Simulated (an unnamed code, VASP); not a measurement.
# KBr: VASP beside the unnamed code

```
K Br
1.0
     3.79822    0.00000    0.00000
     0.00000    3.79822    0.00000
     0.00000    0.00000    7.59645
K Br
2 2
Direct
  0.00000 0.00000 0.00000
  0.00000 0.00000 0.50000
  0.38366 0.50000 0.25000
  0.61634 0.50000 0.75000
```

Change from the starting cell: mode 4 frozen in at -0.446 Å, equal normal strain along x, y and z -0.0083.

Alike in both runs: task single point; functional LDA; k mesh 6 × 6 × 4; occupations gaussian, width 0.05 eV; no spin polarisation.

```csv
,VASP,unnamed code
version,VASP 6.6.1,unnamed code
potentials or method,"VASP PAW LDA potentials, release 64 (K_sv, Br)","scalar-relativistic, plane waves, PAW"
plane-wave cutoff (eV),520,420
valence electrons in the cell,32,32
```

The unnamed code gave:

```
gap on the k mesh at the Fermi level (eV)                     : 4.11
least direct gap on the mesh (eV)                             : 4.32
pressure (GPa)                                                : 2.4
traceless stress, the component that is largest in VASP (GPa) : -0.63
rms of the force components (eV/Å)                            : 0.222
```

Q: Which values does VASP return?

A: gap on the k mesh at the Fermi level (eV): 4.12; least direct gap on the mesh (eV): 4.33; pressure (GPa): 2.5; traceless stress, the component that is largest in VASP (GPa): -0.67; rms of the force components (eV/Å): 0.229.

LDA's correlation is that of Perdew and Zunger in VASP and of Perdew and Wang (1992) in the unnamed code. Atom by atom the forces differ by 0.007 eV/Å (rms over components).

Cost of the runs:

- unnamed code: 5.4 s of wall time on 1 thread of an Arm Neoverse V1, started by `dft run input.yaml --threads 1 --pin off --max-ram 2048MiB --backend cpu --events-out ev --progress --plain --runs-dir out`.

Each time is that of a single run on a shared host, so it is rough. A run may also have computed things that aren't shown. The unnamed code was a development build.
